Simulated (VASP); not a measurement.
Write the native input for VASP 6.6.1 that does the following.

```yaml
Task: single point
Functional: PBE
Dispersion: D3(BJ)
Potentials_or_basis: VASP PAW PBE potentials, release 64 (Zr_sv, Al, C, H)
Cutoff: 520 eV
k_mesh: 2 × 2 × 1
Occupations: fermi-dirac, width 0.1 eV
Spin: no spin polarisation
Dipole_correction: no
Further_INCAR_settings: LREAL = Auto; ALGO = Normal; EDIFF = 1e-07; NBANDS = 133
```

The structure of Zr8Al4HC lies in POSCAR:

```
Zr8Al4HC
1.0
    6.8468880000      0.0000000000      0.0000000000
    0.0000000000      6.8468880000      0.0000000000
    0.0000000000      0.0000000000     22.4098080000
Zr Al C H
16 8 2 2
Direct
    0.1267729222      0.3467852841      0.1570696188
    0.8486045047      0.3485963258      0.0446233185
    0.8955601435      0.6654994211      0.1671321771
    0.1513972479      0.6514054268      0.0446233185
    0.6514054268      0.8486045047      0.0446233185
    0.3555483893      0.8496706825      0.1528036296
    0.3485963258      0.1513972479      0.0446233185
    0.6467317707      0.1698873999      0.1584886403
    0.1643812488      0.3168008590      0.3955009342
    0.8944063347      0.3382266513      0.2860622456
    0.9109247880      0.6847052267      0.4171610930
    0.1948768550      0.6420727198      0.2795695528
    0.6518435821      0.8925660826      0.2965888864
    0.3834150639      0.8527377693      0.4126229015
    0.3454123976      0.1426049323      0.2860399339
    0.7157412243      0.1342945876      0.3994813342
    0.0362500453      0.0154522755      0.2197162957
    0.0000000000      0.0000000000      0.1046104456
    0.4999935737      0.4999935737      0.1046104456
    0.5721285349      0.5449921190      0.2303768064
    0.0636931698      0.0834977876      0.4835695156
    0.0153500393     -0.0035928731      0.3332067816
    0.5106261414      0.5051638058      0.3544385565
    0.4429749691      0.4227029856      0.4648098725
    0.6317322556      0.9467074677      0.4751446331
    0.8104703918      0.8999563013      0.4969252749
    0.4744199116      0.9178476411      0.5019453982
    0.8299098802      0.8208984870      0.5391076978
```

These files were run (other wordings do the same):

INCAR

```
SYSTEM = Zr8Al4HC
ALGO = Normal
EDIFF = 1E-7
ENCUT = 520
GGA = PE
ISIF = 2
ISMEAR = -1
IVDW = 12
LASPH = .True.
LCHARG = .False.
LREAL = Auto
LWAVE = .False.
NBANDS = 133
NELM = 80
PREC = Accurate
SIGMA = 0.1
```

KPOINTS

```
k-points
0
Gamma
  2 2 1
  0 0 0
```

Potentials or basis: VASP PAW PBE potentials, release 64 (Zr_sv, Al, C, H).

Command:

```sh
$ cat potpaw_PBE.64/Zr_sv/POTCAR potpaw_PBE.64/Al/POTCAR potpaw_PBE.64/C/POTCAR potpaw_PBE.64/H/POTCAR > POTCAR
$ mpirun -np 1 vasp_std > vasp.out
```

It gave:

```json
{
 "Largest force": "3.424 eV/Å",
 "Band gap on the k mesh": "zero (bands 113 and 114 overlap by 0.06 eV)",
 "Dispersion energy per atom": "-0.316 eV"
}
```

Caveat: the k points lie up to 0.46 Å⁻¹ apart; the atoms stand as in a frame of molecular dynamics; there is no dipole correction, which matters where the two faces differ.

Wall time 61 min on 1 thread of Intel Xeon 8259CL (shared host), peak memory 1.1 GiB.
